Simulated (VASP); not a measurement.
# Bi (Fm-3m) in VASP: further runs

Runs on Bi. Level: PBE. Tasks: single point, relaxation of cell and atoms.

All numbers are computed with VASP 6.6.1; they aren't measurements. Logs are shortened: lines on timing, memory, paths and dates and some standing lists are left out, and cuts for length are marked.

## 1. The cell of the first run

It takes space group Fm-3m (No. 225, cubic). Conventional cell: a = 5.112 Å, b = 5.112 Å, c = 5.112 Å, α = 90.00°, β = 90.00°, γ = 90.00°. Bi (site symmetry m-3m) has 12 Bi at 3.61 Å within 4.7 Å.

## 2. Single point, PBE (volume scaled by 1.05)

INCAR reads:

```
  PREC = Accurate
  ENCUT = 520
  EDIFF = 1E-6
  ISMEAR = -1
  SIGMA = 0.05
  LREAL = F
  LASPH = T
  NELM = 60
  ALGO = Normal
  ISIF = 2
  LWAVE = F
  LCHARG = F
  GGA = PE
  NBANDS = 14
```

KPOINTS reads:

```
Automatic mesh
0
Gamma
  16 16 16
```

POSCAR reads:

```
Bi
1.0
    0.0000000000      2.5558808605      2.5558808605
    2.5558808605      0.0000000000      2.5558808605
    2.5558808605      2.5558808605      0.0000000000
Bi
1
Direct
    0.0000000000      0.0000000000      0.0000000000
```

Potentials or basis: VASP PAW PBE potentials, release 64 (Bi_d).

Command:

```sh
$ cat potpaw_PBE.64/Bi_d/POTCAR > POTCAR
$ mpirun -np 1 vasp_std > vasp.out
```

OUTCAR:

```text
PREC = Accurate
   ENCUT = 520
   EDIFF = 1E-6
   ISMEAR = -1
   LREAL = F
   LASPH = T
   NELM = 60
   ISIF = 2
   GGA = PE

 ion  position               nearest neighbor table
   1  0.000  0.000  0.000-

  LATTYP: Found a face centered cubic cell.
 ALAT       =     5.1117617210

  Lattice vectors:

 A1 = (   0.0000000000,   2.5558808605,   2.5558808605)
 A2 = (   2.5558808605,   0.0000000000,   2.5558808605)
 A3 = (   2.5558808605,   2.5558808605,   0.0000000000)

Analysis of symmetry for initial positions (statically):
=====================================================================
 Subroutine PRICEL returns:
 Original cell was already a primitive cell.

 Routine SETGRP: Setting up the symmetry group for a
 face centered cubic supercell.

 Subroutine GETGRP returns: Found 48 space group operations
 (whereof 48 operations were pure point group operations)
 out of a pool of 48 trial point group operations.

The static configuration has the point symmetry O_h .

Analysis of symmetry for dynamics (positions and initial velocities):
=====================================================================
 Subroutine PRICEL returns:
 Original cell was already a primitive cell.

 Routine SETGRP: Setting up the symmetry group for a
 face centered cubic supercell.

 Subroutine GETGRP returns: Found 48 space group operations
 (whereof 48 operations were pure point group operations)
 out of a pool of 48 trial point group operations.

The dynamic configuration has the point symmetry O_h .

 Subroutine INISYM returns: Found 48 space group operations
 (whereof 48 operations are pure point group operations),
 and found     1 'primitive' translations

----------------------------------------------------------------------------------------

                                     Primitive cell

  volume of cell :      33.3927

  direct lattice vectors                    reciprocal lattice vectors
     0.000000000  2.555880860  2.555880860    -0.195627272  0.195627272  0.195627272
     2.555880860  0.000000000  2.555880860     0.195627272 -0.195627272  0.195627272
     2.555880860  2.555880860  0.000000000     0.195627272  0.195627272 -0.195627272

  length of vectors
     3.614561377  3.614561377  3.614561377     0.338836374  0.338836374  0.338836374

  position of ions in fractional coordinates (direct lattice)
     0.000000000  0.000000000  0.000000000

  ion indices of the primitive-cell ions
   primitive index   ion index
                 1           1

----------------------------------------------------------------------------------------

 KPOINTS: Automatic mesh

Automatic generation of k-mesh.
 Grid dimensions read from file:
 generate k-points for:   16   16   16

 Generating k-lattice:

  Cartesian coordinates                     Fractional coordinates (reciprocal lattice)
    -0.012226704  0.012226704  0.012226704     0.062500000  0.000000000  0.000000000
     0.012226704 -0.012226704  0.012226704     0.000000000  0.062500000  0.000000000
     0.012226704  0.012226704 -0.012226704     0.000000000  0.000000000  0.062500000

  Length of vectors
     0.021177273  0.021177273  0.021177273

  Shift w.r.t. Gamma in fractional coordinates (k-lattice)
     0.000000000  0.000000000  0.000000000

 Subroutine IBZKPT returns following result:
 ===========================================

 Found    145 irreducible k-points:

 Following reciprocal coordinates:
            Coordinates               Weight
  0.000000  0.000000  0.000000      1.000000
  0.062500  0.000000  0.000000      8.000000
  0.125000  0.000000  0.000000      8.000000
  0.187500  0.000000  0.000000      8.000000
  0.250000  0.000000  0.000000      8.000000
  0.312500  0.000000  0.000000      8.000000
[... 16 lines left out ...]
 -0.125000  0.062500  0.000000     24.000000
 -0.062500  0.062500  0.000000     12.000000
 [... further k-points ...]
   k-points           NKPTS =    145   k-points in BZ     NKDIM =    145   number of bands    NBANDS=     14
   number of dos      NEDOS =    301   number of ions     NIONS =      1
   total plane-waves  NPLWV =  21952
   dimension x,y,z NGX =    28 NGY =   28 NGZ =   28
   dimension x,y,z NGXF=    56 NGYF=   56 NGZF=   56
   ions per type =               1
   NGX,Y,Z   is equivalent  to a cutoff of  12.88, 12.88, 12.88 a.u.
   NGXF,Y,Z  is equivalent  to a cutoff of  25.76, 25.76, 25.76 a.u.
 SYSTEM =  unknown system
   PREC   = accura    normal or accurate (medium, high low for compatibility)
   ISTART =      0    job   : 0-new  1-cont  2-samecut
   ICHARG =      2    charge: 1-file 2-atom 10-const
   ISPIN  =      1    spin polarized calculation?
   LNONCOLLINEAR =      F non collinear calculations
   LSORBIT =      F    spin-orbit coupling
   LASPH  =      T    aspherical Exc in radial PAW
   ENCUT  =  520.0 eV  38.22 Ry    6.18 a.u.   6.72  6.72  6.72*2*pi/ulx,y,z
   NELM   =     60;   NELMIN=  2; NELMDL= -5     # of ELM steps
   EDIFF  = 0.1E-05   stopping-criterion for ELM
   LREAL  =      F    real-space projection
   EDIFFG = 0.1E-04   stopping-criterion for IOM
   NSW    =      0    number of steps for IOM
   IBRION =     -1    ionic relax: 0-MD 1-quasi-New 2-CG
   NFREE  =      0    steps in history (QN), initial steepest desc. (CG)
   ISIF   =      2    stress and relaxation
   ISYM   =      2    0-nonsym 1-usesym 2-fastsym
   POTIM  = 0.5000    time-step for ionic-motion
   TEBEG  =    0.0;   TEEND  =   0.0 temperature during run
   PSTRESS=    0.0 pullay stress
   NELECT =      15.0000    total number of electrons
   NUPDOWN=      -1.0000    fix difference up-down
   EMIN   =  10.00;   EMAX   =-10.00  energy-range for DOS
   EFERMI =   0.00;   METHOD = LEGACY
   ISMEAR =    -1;   SIGMA  =   0.05  broadening in eV -4-tet -1-fermi 0-gaus
   EFERMI_NEDOS =   21; number of points for ismear=-14 and -15
   IALGO  =     38    algorithm
   IMIX   =      4    mixing-type and parameters
     AMIX     =   0.40;   BMIX     =  1.00
     AMIX_MAG =   1.60;   BMIX_MAG =  1.00
  volume/ion in A,a.u.               =      33.39       225.35
  Fermi-wavevector in a.u.,A,eV,Ry     =   1.253780  2.369301 21.387870  1.571964
  Thomas-Fermi vector in A             =   2.387616
   LORBIT       =      0    0 simple, 1 ext, 2 COOP (PROOUT), +10 PAW based schemes
   GGA     = PE    functional components
   LHFCALC =     F    Hartree Fock is set to
   AEXX    =    0.0000 exact exchange contribution
   IVDW    =     0    specifies the selected vdW correction
   LEPSILON=     F    determine dielectric tensor
   LRPA    =     F    only Hartree local field effects (RPA)
 non-spin polarized calculation
  energy-cutoff  :      520.00
  volume of cell :       33.39
 maximum number of plane-waves:       934
   NGX = 13   NGY = 13   NGZ = 13

 number of electron      14.9999996 magnetization

 Free energy of the ion-electron system (eV)
  ---------------------------------------------------
  ext. energy  EPLUGINS =         0.00000000
  ---------------------------------------------------
  free energy    TOTEN  =        -3.69429179 eV

  energy without entropy =       -3.68703224  energy(sigma->0) =       -3.69066201

 E-fermi :   7.1896     XC(G=0):  -9.9641

 val. band max:        7.1863153488   @ k =   0.4375   0.3125   0.1250
 cond. band min:       7.2161769537   @ k =  -0.4375   0.5000   0.0625
 fundamental gap:      0.0298616048
 Fermi energy:         7.1895773058

 k-point     1 :       0.0000    0.0000    0.0000
  band No.  band energies     occupation
      1     -15.9113      2.00000
      2     -15.9113      2.00000
      3     -15.9113      2.00000
      4     -15.8576      2.00000
      5     -15.8576      2.00000
      6      -5.9934      2.00000
      7      11.6347      0.00000
      8      11.6347      0.00000
      9      11.6347      0.00000
     10      15.2005      0.00000
     11      16.2467      0.00000
     12      17.5998      0.00000
     13      17.5998      0.00000
     14      17.5998      0.00000

 k-point     2 :       0.0625    0.0000    0.0000
  band No.  band energies     occupation
      1     -15.9109      2.00000
      2     -15.9089      2.00000
      3     -15.9089      2.00000
      4     -15.8576      2.00000
      5     -15.8576      2.00000
      6      -5.9319      2.00000
      7      10.8534      0.00000
      8      11.5624      0.00000
      9      11.5624      0.00000
     10      15.5514      0.00000
     11      16.0180      0.00000
     12      17.7319      0.00000
     13      17.7319      0.00000
     14      18.4843      0.00000

 k-point     3 :       0.1250    0.0000    0.0000
  band No.  band energies     occupation
      1     -15.9096      2.00000
      2     -15.9031      2.00000
      3     -15.9031      2.00000
      4     -15.8566      2.00000
      5     -15.8566      2.00000
      6      -5.7489      2.00000
      7       9.3123      0.00000
      8      11.3692      0.00000
      9      11.3692      0.00000
     10      15.1081      0.00000
     11      16.9644      0.00000
     12      18.0466      0.00000
     13      18.0466      0.00000
     14      19.0524      0.00000

 k-point     4 :       0.1875    0.0000    0.0000
  band No.  band energies     occupation
      1     -15.9078      2.00000
      2     -15.8978      2.00000
      3     -15.8978      2.00000
      4     -15.8515      2.00000
      5     -15.8515      2.00000
      6      -5.4501      2.00000
      7       7.6486      0.00021
      8      11.1079      0.00000
      9      11.1079      0.00000
     10      14.6818      0.00000
     11      18.0856      0.00000
     12      18.1023      0.00000
     13      18.1023      0.00000
     14      18.2695      0.00000

 k-point     5 :       0.2500    0.0000    0.0000
  band No.  band energies     occupation
      1     -15.9059      2.00000
      2     -15.8967      2.00000
      3     -15.8967      2.00000
      4     -15.8402      2.00000
      5     -15.8402      2.00000
      6      -5.0484      2.00000
      7       6.0528      2.00000
      8      10.8316      0.00000
      9      10.8316      0.00000
     10      14.3852      0.00000
     11      17.4181      0.00000
[... 276 lines left out ...]
 k-point    22 :      -0.1875    0.0625    0.0000
  band No.  band energies     occupation
      1     -15.9081      2.00000
      2     -15.8945      2.00000
      3     -15.8943      2.00000
      4     -15.8563      2.00000
      5     -15.8410      2.00000
      6      -5.2743      2.00000
      7       7.0970      1.72840
      8      10.1384      0.00000
      9      11.3389      0.00000
     10      15.0048      0.00000
     11      17.1453      0.00000
     12      17.6930      0.00000
     13      17.9675      0.00000
     14      18.8835      0.00000

 k-point    23 :      -0.1250    0.0625    0.0000
  band No.  band energies     occupation
      1     -15.9102      2.00000
      2     -15.8997      2.00000
      3     -15.8970      2.00000
      4     -15.8607      2.00000
      5     -15.8503      2.00000
      6      -5.6080      2.00000
      7       8.6794      0.00000
      8      10.5108      0.00000
      9      11.5626      0.00000
     10      15.3142      0.00000
     11      16.8774      0.00000
     12      17.8802      0.00000
     13      18.0317      0.00000
     14      18.7260      0.00000

 k-point    24 :      -0.0625    0.0625    0.0000
  band No.  band energies     occupation
      1     -15.9113      2.00000
      2     -15.9061      2.00000
      3     -15.9031      2.00000
      4     -15.8598      2.00000
      5     -15.8551      2.00000
      6      -5.8298      2.00000
      7      10.0871      0.00000
      8      11.0081      0.00000
      9      11.6469      0.00000
     10      15.6307      0.00000
     11      16.1291      0.00000
     12      17.7089      0.00000
     13      18.4372      0.00000
     14      19.2755      0.00000

 [... further k-points ...]

------------------------ aborting loop because EDIFF is reached ----------------------------------------

  FORCE on cell =-STRESS in cart. coord.  units (eV):
  Direction    XX          YY          ZZ          XY          YZ          ZX
  --------------------------------------------------------------------------------------
  -------------------------------------------------------------------------------------
  Total       -0.4832394     -0.4832394     -0.4832394     -0.0000000     -0.0000000     -0.0000000
  in kB      -23.1857484    -23.1857484    -23.1857484     -0.0000000     -0.0000000     -0.0000000
  external PRESSURE =     -23.1857484 kB  Pullay stress =       0.0000000 kB

 VOLUME and BASIS-vectors are now :
 -----------------------------------------------------------------------------
  energy-cutoff  :      520.00
  volume of cell :       33.39
      direct lattice vectors                 reciprocal lattice vectors
     0.000000000  2.555880860  2.555880860    -0.195627272  0.195627272  0.195627272
     2.555880860  0.000000000  2.555880860     0.195627272 -0.195627272  0.195627272
     2.555880860  2.555880860  0.000000000     0.195627272  0.195627272 -0.195627272

 POSITION                                       TOTAL-FORCE (eV/Angst)
 -----------------------------------------------------------------------------------
      0.00000      0.00000      0.00000         0.000000      0.000000      0.000000
 -----------------------------------------------------------------------------------
    total drift:                               -0.000000     -0.000000     -0.000000

  FREE ENERGIE OF THE ION-ELECTRON SYSTEM (eV)
  ---------------------------------------------------
  free  energy   TOTEN  =        -3.6942917912 eV

  energy  without entropy=       -3.6870322366  energy(sigma->0) =       -3.69066201
```

Wall time 20 s (1 thread of Intel Xeon 6975P-C (Granite Rapids), shared host); peak memory 0.2 GiB.

Results:

```yaml
Free_energy: -3.6943 eV
Pressure: -2.3 GPa
```

Caveat: spin-orbit coupling is left out, which moves the levels of the heavy elements.

[end of part 1 of 2]
